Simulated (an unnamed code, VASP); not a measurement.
# Two plane-wave programs on MgO

The input INCAR:

```
SYSTEM = MgO
ALGO = Normal
DIPOL = 0.5 0.5 0.500
EDIFF = 1E-6
ENCUT = 520
GGA = CA
GGA_COMPAT = .FALSE.
IDIPOL = 3
ISIF = 2
ISMEAR = 0
LASPH = .TRUE.
LCHARG = .FALSE.
LDIPOL = .TRUE.
LREAL = .FALSE.
LWAVE = .FALSE.
NBANDS = 11
NELM = 120
NELMDL = -8
PREC = Accurate
SIGMA = 0.02
```

KPOINTS

```
k-points
0
G
  9 9 1
  0 0 0
```

POSCAR

```
MgO
1.0
    3.3750000000      0.0000000000      0.0000000000
   -1.6875000000      2.9228357378      0.0000000000
    0.0000000000      0.0000000000     28.0000000000
Mg O
1 1
Direct
    0.3333333333      0.6666666667      0.5153035714
    0.6666666667      0.3333333333      0.4846964286
```

Input for the unnamed code:

```yaml
crystal:
  lattice:
    - [3.375, 0.0, 0.0]
    - [-1.6875, 2.9228357378, 0.0]
    - [0.0, 0.0, 28.0]
  atoms:
    - { symbol: Mg, position: [0.3333333333, 0.6666666667, 0.5153035714] }
    - { symbol: O, position: [0.6666666667, 0.3333333333, 0.4846964286] }
  periodic: [true, true, false]
basis:
  ecutwfc: 420
kpoints:
  mp_grid: { grid: [9, 9, 1] }
hamiltonian:
  xc: lda
scf:
  occupations: { method: gaussian, width: 0.02 }
output:
  forces: true
  stress: true
  eigenvalues: true
```

Alike in both runs: task single point; functional LDA; k mesh 9 × 9 × 1; occupations gaussian, width 0.02 eV; no spin polarisation.

```csv
,VASP,unnamed code
version,VASP 6.6.1,unnamed code
potentials or method,"VASP PAW LDA potentials, release 64 (Mg, O), cutoff 520 eV","scalar-relativistic, plane waves, PAW"
valence electrons in the cell,8,16
```

```csv
,VASP,unnamed code,unnamed code less VASP
gap on the k mesh at the Fermi level (eV),0.71,0.72,+0.018
least direct gap on the mesh (eV),0.71,0.72,+0.018
rms of the force components (eV/Å),2.508,2.486,-0.0211
```

LDA's correlation is that of Perdew and Zunger in VASP and of Perdew and Wang (1992) in the unnamed code. Atom by atom the forces differ by 0.021 eV/Å (rms over components). VASP's potentials hold 8 valence electrons a cell and the unnamed code's 16, so a difference there can come from the potentials and not from the codes.

Run times:

- unnamed code: 0.73 s of wall time on 4 threads of an Intel Xeon 6975P-C (Granite Rapids), started by `dft run input.yaml --threads 4 --pin off --max-ram 12288MiB --backend cpu --events-out ev --progress --plain --runs-dir out`.

Each time is that of a single run on a shared host, so it is rough. A time includes anything else that the run computed. The unnamed code was a development build. These times show the scale of the cost.
